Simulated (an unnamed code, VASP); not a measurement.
# Two plane-wave programs on Nb2B3C

File INCAR:

```
PREC = Accurate ; ENCUT = 600
EDIFF = 1E-7 ; ISMEAR = 0
SIGMA = 0.1 ; LREAL = F
LASPH = T ; NELM = 60
ALGO = Normal ; ISIF = 3
LWAVE = F ; LCHARG = F
GGA = PE ; IBRION = 2
NSW = 90 ; EDIFFG = -0.04
```

Contents of KPOINTS:

```
regular mesh
0
Gamma
  6 6 2
```

The input POSCAR:

```
Nb2B3C
1.0
    2.8367824800      0.0000000000      0.0000000000
    0.0000000000      2.8367824800      0.0000000000
    0.0000000000      0.0000000000     10.5562337800
Nb B C
2 3 1
Direct
    0.5000000000      0.5000000000      0.8681410000
    0.5000000000      0.5000000000      0.1318590000
    0.0000000000      0.0000000000      0.6647679800
    0.0000000000      0.0000000000      0.3352320200
    0.5000000000      0.5000000000      0.5000000000
    0.0000000000      0.0000000000      0.0000000000
```

Input for the unnamed code:

```yaml
crystal:
  lattice:
    - [2.83678248, 0.0, 0.0]
    - [0.0, 2.83678248, 0.0]
    - [0.0, 0.0, 10.55623378]
  atoms:
    - { symbol: Nb, position: [0.5, 0.5, 0.868141] }
    - { symbol: Nb, position: [0.5, 0.5, 0.131859] }
    - { symbol: B, position: [0.0, 0.0, 0.66476798] }
    - { symbol: B, position: [0.0, 0.0, 0.33523202] }
    - { symbol: B, position: [0.5, 0.5, 0.5] }
    - { symbol: C, position: [0.0, 0.0, 0.0] }
basis:
  ecutwfc: 420
kpoints:
  mp_grid: { grid: [6, 6, 2] }
hamiltonian:
  xc: pbe
scf:
  occupations: { method: gaussian, width: 0.1 }
  lower_state_search: "off"
output:
  forces: true
  stress: true
  eigenvalues: true
relax:
  adjacent_minimum: "off"
  f_tol: 0.04
  max_steps: 70
  cell: { stress_tol: 0.4 }
```

Change from the starting cell: species swapped into the Er2Mg3Ru type (P4/mmm, No. 123).

Alike in both runs: task relaxation of cell and atoms; functional PBE; k mesh 6 × 6 × 2; occupations gaussian, width 0.1 eV; no spin polarisation.

|  | VASP | unnamed code |
| --- | --- | --- |
| version | VASP 6.6.1 | unnamed code |
| potentials or method | VASP PAW PBE potentials, release 64 (Nb_sv, B, C), cutoff 600 eV | scalar-relativistic, plane waves, PAW |
| valence electrons in the cell | 39 | 39 |

The unnamed code gave:

| Quantity | Value |
| --- | --- |
| gap on the k mesh at the Fermi level, each at its own relaxed structure (eV) | none |
| relaxed volume (Å³/atom) | 9.69 |
| relaxed length of the cell vector where the two differ most in proportion (Å) | 2.761 |

Task: What did VASP give for the same quantities?

Result: gap on the k mesh at the Fermi level, each at its own relaxed structure (eV): none; relaxed volume (Å³/atom): 9.67; relaxed length of the cell vector where the two differ most in proportion (Å): 2.759.

A gap of «none» marks a metal or a gap that the smearing closes.

The k mesh is coarse, so the values compare programs but aren't converged. Noted on VASP's run: the volume moved by over 15 %.

Time and hardware:

|  | unnamed code | VASP |
| --- | --- | --- |
| wall time | 39 s | not given |
| run on | 1 thread | 1 core |
| processor | Intel Xeon at 2.7 GHz | AMD EPYC 7R13 (Zen 3) |
| launch command | `dft run input.yaml --threads 1 --pin off --max-ram 2560MiB --backend cpu --events-out ev --progress --plain --runs-dir out` | `mpirun -np 1 vasp_std > vasp.out` |

Each run was timed once on a shared host, so it is rough. The unnamed code's time covers its whole relaxation, of 12 steps. The unnamed code was a development build. These times show the scale of the cost.
